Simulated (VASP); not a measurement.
# TiAl (P4/mmm) in VASP: single point with PBE

Aim: the single point of TiAl with PBE.

Everything below comes from runs of VASP 6.6.1. Logs are shortened: lines on timing, memory, paths and dates and some standing lists are left out, and cuts for length are marked.

## 1. The cell of the first run

It takes space group P4/mmm (No. 123, tetragonal). Conventional cell: a = 2.825 Å, b = 2.825 Å, c = 4.069 Å, α = 90.00°, β = 90.00°, γ = 90.00°. Within 3.7 Å of Ti (site symmetry 4/mmm) lie 4 Ti at 2.82 Å and 8 Al at 2.85 Å. Within 3.7 Å of Al (site symmetry 4/mmm) lie 4 Al at 2.82 Å and 8 Ti at 2.85 Å.

## 2. Single point, PBE

File INCAR:

```
PREC = Accurate
ENCUT = 500
EDIFF = 1E-6
ISMEAR = 0
SIGMA = 0.1
LREAL = F
LASPH = T
NELM = 120
ALGO = Normal
ISIF = 2
LWAVE = F
LCHARG = F
GGA = PE
NBANDS = 14
GGA_COMPAT = F
```

File KPOINTS:

```
Automatic mesh
0
Gamma
  16 16 10
```

File POSCAR:

```
TiAl
1.0
    1.9972675491     -1.9972675491      0.0000000000
    1.9972675491      1.9972675491      0.0000000000
    0.0000000000      0.0000000000      4.0689801806
Ti Al
1 1
Direct
    0.0000000000      0.0000000000      0.0000000000
    0.5000000000      0.5000000000      0.5000000000
```

Potentials or basis: VASP PAW PBE potentials, release 64 (Ti_sv, Al).

Command:

```
> cat potpaw_PBE.64/Ti_sv/POTCAR potpaw_PBE.64/Al/POTCAR > POTCAR
> mpirun -np 1 vasp_std > vasp.out
```

OUTCAR:

```text
PREC = Accurate
   ENCUT = 500
   EDIFF = 1E-6
   ISMEAR = 0
   LREAL = F
   LASPH = T
   NELM = 120
   ISIF = 2
   GGA = PE

 ion  position               nearest neighbor table
   1  0.000  0.000  0.000-   2 2.85   2 2.85   2 2.85   2 2.85   2 2.85   2 2.85   2 2.85   2 2.85

   2  0.500  0.500  0.500-   1 2.85   1 2.85   1 2.85   1 2.85   1 2.85   1 2.85   1 2.85   1 2.85

  LATTYP: Found a simple tetragonal cell.
 ALAT       =     2.8245628556
 C/A-ratio  =     1.4405698823

  Lattice vectors:

 A1 = (   1.9972675491,  -1.9972675491,   0.0000000000)
 A2 = (   1.9972675491,   1.9972675491,   0.0000000000)
 A3 = (   0.0000000000,   0.0000000000,   4.0689801806)

Analysis of symmetry for initial positions (statically):
=====================================================================
 Subroutine PRICEL returns:
 Original cell was already a primitive cell.

 Routine SETGRP: Setting up the symmetry group for a
 simple tetragonal supercell.

 Subroutine GETGRP returns: Found 16 space group operations
 (whereof 16 operations were pure point group operations)
 out of a pool of 16 trial point group operations.

The static configuration has the point symmetry D_4h.

Analysis of symmetry for dynamics (positions and initial velocities):
=====================================================================
 Subroutine PRICEL returns:
 Original cell was already a primitive cell.

 Routine SETGRP: Setting up the symmetry group for a
 simple tetragonal supercell.

 Subroutine GETGRP returns: Found 16 space group operations
 (whereof 16 operations were pure point group operations)
 out of a pool of 16 trial point group operations.

The dynamic configuration has the point symmetry D_4h.

 Subroutine INISYM returns: Found 16 space group operations
 (whereof 16 operations are pure point group operations),
 and found     1 'primitive' translations

----------------------------------------------------------------------------------------

                                     Primitive cell

  volume of cell :      32.4630

  direct lattice vectors                    reciprocal lattice vectors
     1.997267549 -1.997267549  0.000000000     0.250342024 -0.250342024  0.000000000
     1.997267549  1.997267549  0.000000000     0.250342024  0.250342024  0.000000000
     0.000000000  0.000000000  4.068980181     0.000000000  0.000000000  0.245761826

  length of vectors
     2.824562856  2.824562856  4.068980181     0.354037085  0.354037085  0.245761826

  position of ions in fractional coordinates (direct lattice)
     0.000000000  0.000000000  0.000000000
     0.500000000  0.500000000  0.500000000

  ion indices of the primitive-cell ions
   primitive index   ion index
                 1           1
                 2           2

----------------------------------------------------------------------------------------

 KPOINTS: Automatic mesh

Automatic generation of k-mesh.
 Grid dimensions read from file:
 generate k-points for:   16   16   10

 Generating k-lattice:

  Cartesian coordinates                     Fractional coordinates (reciprocal lattice)
     0.015646376 -0.015646376  0.000000000     0.062500000  0.000000000  0.000000000
     0.015646376  0.015646376  0.000000000     0.000000000  0.062500000  0.000000000
     0.000000000  0.000000000  0.024576183     0.000000000  0.000000000  0.100000000

  Length of vectors
     0.022127318  0.022127318  0.024576183

  Shift w.r.t. Gamma in fractional coordinates (k-lattice)
     0.000000000  0.000000000  0.000000000

 Subroutine IBZKPT returns following result:
 ===========================================

 Found    270 irreducible k-points:

 Following reciprocal coordinates:
            Coordinates               Weight
  0.000000  0.000000  0.000000      1.000000
  0.062500  0.000000  0.000000      4.000000
  0.125000  0.000000  0.000000      4.000000
  0.187500  0.000000  0.000000      4.000000
  0.250000  0.000000  0.000000      4.000000
  0.312500  0.000000  0.000000      4.000000
[... 16 lines left out ...]
  0.437500  0.125000  0.000000      8.000000
  0.500000  0.125000  0.000000      4.000000
 [... further k-points ...]
   k-points           NKPTS =    270   k-points in BZ     NKDIM =    270   number of bands    NBANDS=     14
   number of dos      NEDOS =    301   number of ions     NIONS =      2
   total plane-waves  NPLWV =  17280
   dimension x,y,z NGX =    24 NGY =   24 NGZ =   30
   dimension x,y,z NGXF=    48 NGYF=   48 NGZF=   60
   ions per type =               1   1
   NGX,Y,Z   is equivalent  to a cutoff of  14.13, 14.13, 12.26 a.u.
   NGXF,Y,Z  is equivalent  to a cutoff of  28.25, 28.25, 24.51 a.u.
 SYSTEM =  unknown system
   PREC   = accura    normal or accurate (medium, high low for compatibility)
   ISTART =      0    job   : 0-new  1-cont  2-samecut
   ICHARG =      2    charge: 1-file 2-atom 10-const
   ISPIN  =      1    spin polarized calculation?
   LNONCOLLINEAR =      F non collinear calculations
   LSORBIT =      F    spin-orbit coupling
   LASPH  =      T    aspherical Exc in radial PAW
   ENCUT  =  500.0 eV  36.75 Ry    6.06 a.u.   5.15  5.15  7.42*2*pi/ulx,y,z
   NELM   =    120;   NELMIN=  2; NELMDL= -5     # of ELM steps
   EDIFF  = 0.1E-05   stopping-criterion for ELM
   LREAL  =      F    real-space projection
   EDIFFG = 0.1E-04   stopping-criterion for IOM
   NSW    =      0    number of steps for IOM
   IBRION =     -1    ionic relax: 0-MD 1-quasi-New 2-CG
   NFREE  =      0    steps in history (QN), initial steepest desc. (CG)
   ISIF   =      2    stress and relaxation
   ISYM   =      2    0-nonsym 1-usesym 2-fastsym
   POTIM  = 0.5000    time-step for ionic-motion
   TEBEG  =    0.0;   TEEND  =   0.0 temperature during run
   PSTRESS=    0.0 pullay stress
   NELECT =      15.0000    total number of electrons
   NUPDOWN=      -1.0000    fix difference up-down
   EMIN   =  10.00;   EMAX   =-10.00  energy-range for DOS
   EFERMI =   0.00;   METHOD = LEGACY
   ISMEAR =     0;   SIGMA  =   0.10  broadening in eV -4-tet -1-fermi 0-gaus
   EFERMI_NEDOS =   21; number of points for ismear=-14 and -15
   IALGO  =     38    algorithm
   IMIX   =      4    mixing-type and parameters
     AMIX     =   0.40;   BMIX     =  1.00
     AMIX_MAG =   1.60;   BMIX_MAG =  1.00
  volume/ion in A,a.u.               =      16.23       109.54
  Fermi-wavevector in a.u.,A,eV,Ry     =   1.265637  2.391708 21.794322  1.601838
  Thomas-Fermi vector in A             =   2.398880
   LORBIT       =      0    0 simple, 1 ext, 2 COOP (PROOUT), +10 PAW based schemes
   GGA     = PE    functional components
   LHFCALC =     F    Hartree Fock is set to
   AEXX    =    0.0000 exact exchange contribution
   IVDW    =     0    specifies the selected vdW correction
   LEPSILON=     F    determine dielectric tensor
   LRPA    =     F    only Hartree local field effects (RPA)
 non-spin polarized calculation
 Gauss-broadening in eV      SIGMA  =   0.10
  energy-cutoff  :      500.00
  volume of cell :       32.46
 maximum number of plane-waves:       850
 NGX is ok and might be reduce to    24

 number of electron      15.0000001 magnetization

 Free energy of the ion-electron system (eV)
  ---------------------------------------------------
  ext. energy  EPLUGINS =         0.00000000
  ---------------------------------------------------
  free energy    TOTEN  =       -12.39646140 eV

  energy without entropy =      -12.38686263  energy(sigma->0) =      -12.39166202

 E-fermi :   8.3122     XC(G=0): -11.0341

 val. band max:        8.3122113131   @ k =   0.3750   0.1875   0.0000
 cond. band min:       8.3124841375   @ k =   0.4375   0.1250   0.1000
 fundamental gap:      0.0002728244
 Fermi energy:         8.3122372708

 k-point     1 :       0.0000    0.0000    0.0000
  band No.  band energies     occupation
      1     -48.3182      2.00000
      2     -24.7144      2.00000
      3     -24.2717      2.00000
      4     -24.2717      2.00000
      5      -0.7181      2.00000
      6       6.4541      2.00000
      7       7.4752      2.00000
      8       7.9576      2.00000
      9      10.4655      0.00000
     10      10.4655      0.00000
     11      11.6086      0.00000
     12      14.4758      0.00000
     13      16.6762      0.00000
     14      16.6762      0.00000

 k-point     2 :       0.0625    0.0000    0.0000
  band No.  band energies     occupation
      1     -48.3160      2.00000
      2     -24.7122      2.00000
      3     -24.2902      2.00000
      4     -24.2701      2.00000
      5      -0.6411      2.00000
      6       6.5174      2.00000
      7       7.5047      2.00000
      8       7.8888      2.00000
      9      10.4784      0.00000
     10      10.5516      0.00000
     11      11.5321      0.00000
     12      14.4691      0.00000
     13      15.5318      0.00000
     14      16.7766      0.00000

 k-point     3 :       0.1250    0.0000    0.0000
  band No.  band energies     occupation
      1     -48.3098      2.00000
      2     -24.7060      2.00000
      3     -24.3426      2.00000
      4     -24.2656      2.00000
      5      -0.4118      2.00000
      6       6.6944      2.00000
      7       7.5745      2.00000
      8       7.7072      2.00000
      9      10.5154      0.00000
     10      10.7911      0.00000
     11      11.3258      0.00000
     12      14.0233      0.00000
     13      14.5247      0.00000
     14      17.0619      0.00000
[... 324 lines left out ...]
 k-point    23 :       0.4375    0.1250    0.0000
  band No.  band energies     occupation
      1     -48.2546      2.00000
      2     -24.7169      2.00000
      3     -24.6515      2.00000
      4     -24.2987      2.00000
      5       3.0446      2.00000
      6       5.0275      2.00000
      7       6.8286      2.00000
      8       8.3075      1.05298
      9       9.6142      0.00000
     10      10.0881      0.00000
     11      12.3775      0.00000
     12      14.0653      0.00000
     13      14.4245      0.00000
     14      16.5323      0.00000

 k-point    24 :       0.5000    0.1250    0.0000
  band No.  band energies     occupation
      1     -48.2524      2.00000
      2     -24.7342      2.00000
      3     -24.6493      2.00000
      4     -24.2970      2.00000
      5       3.9248      2.00000
      6       4.0907      2.00000
      7       6.7907      2.00000
      8       8.3947      0.24367
      9       9.5145      0.00000
     10      10.1110      0.00000
     11      12.5654      0.00000
     12      14.3567      0.00000
     13      14.3765      0.00000
     14      16.1057      0.00000

 [... further k-points ...]

------------------------ aborting loop because EDIFF is reached ----------------------------------------

  FORCE on cell =-STRESS in cart. coord.  units (eV):
  Direction    XX          YY          ZZ          XY          YZ          ZX
  --------------------------------------------------------------------------------------
  -------------------------------------------------------------------------------------
  Total       -0.0049326     -0.0049326     -0.0054475      0.0000000     -0.0000000      0.0000000
  in kB       -0.2434414     -0.2434414     -0.2688542      0.0000000     -0.0000000      0.0000000
  external PRESSURE =      -0.2519123 kB  Pullay stress =       0.0000000 kB

 VOLUME and BASIS-vectors are now :
 -----------------------------------------------------------------------------
  energy-cutoff  :      500.00
  volume of cell :       32.46
      direct lattice vectors                 reciprocal lattice vectors
     1.997267549 -1.997267549  0.000000000     0.250342024 -0.250342024  0.000000000
     1.997267549  1.997267549  0.000000000     0.250342024  0.250342024  0.000000000
     0.000000000  0.000000000  4.068980181     0.000000000  0.000000000  0.245761826

 POSITION                                       TOTAL-FORCE (eV/Angst)
 -----------------------------------------------------------------------------------
      0.00000      0.00000      0.00000         0.000000      0.000000      0.000000
      1.99727      0.00000      2.03449        -0.000000     -0.000000      0.000000
 -----------------------------------------------------------------------------------
    total drift:                                0.000000      0.000000      0.000000

  FREE ENERGIE OF THE ION-ELECTRON SYSTEM (eV)
  ---------------------------------------------------
  free  energy   TOTEN  =       -12.3964614038 eV

  energy  without entropy=      -12.3868626306  energy(sigma->0) =      -12.39166202
```

It used 64 s of CPU time on 1 thread of Intel(R) Xeon(R) Processor (Emerald Rapids) (shared host).

Results:

* Free energy: -12.3965 eV
* Pressure: 0.0 GPa
* Band gap on the k mesh: zero (an odd number of electrons rules out a gap without spin polarisation)
